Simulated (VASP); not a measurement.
A run of VASP 6.6.1:

File INCAR:

```
PREC     = Accurate       # precision mode
ENCUT    = 520            # plane-wave cutoff, eV
EDIFF    = 1E-6           # SCF threshold, eV
ISMEAR   = 0              # smearing method
SIGMA    = 0.15           # smearing width, eV
LREAL    = F              # projectors in reciprocal space
LASPH    = T              # aspherical terms in the spheres
NELM     = 100            # most SCF steps
ALGO     = Normal         # electronic algorithm
ISIF     = 2              # what is computed and relaxed
LWAVE    = F              # write WAVECAR
LCHARG   = T              # write CHGCAR
GGA      = PE             # functional
LELF     = T              # ELF
LVHAR    = T            
NBANDS   = 29             # bands
```

Contents of KPOINTS:

```
regular mesh
0
Gamma
  12 12 12
```

POSCAR

```
TiSi2
1.0
    1.8197528526     -6.9569908533      0.0000000000
    1.8197528526      6.9569908533      0.0000000000
    0.0000000000      0.0000000000      3.6720367687
Ti Si
2 4
Direct
    0.8968075259      0.1031924741      0.7500000000
    0.1031924741      0.8968075259      0.2500000000
    0.5591373592      0.4408626408      0.7500000000
    0.4408626408      0.5591373592      0.2500000000
    0.2498287182      0.7501712818      0.7500000000
    0.7501712818      0.2498287182      0.2500000000
```

Potentials or basis: VASP PAW PBE potentials, release 64 (Ti_sv, Si).

Command:

```console
$ cat potpaw_PBE.64/Ti_sv/POTCAR potpaw_PBE.64/Si/POTCAR > POTCAR
$ mpirun -np 1 vasp_std > vasp.out
```

Hardware: 1 thread of Oxide Virtual Turin-like Processor (shared host).

How long does it take, and how much memory?

It took 30 min on 1 thread of Oxide Virtual Turin-like Processor (shared host), peak memory 0.72 GiB. Counts: scf iterations 15, k points 301.
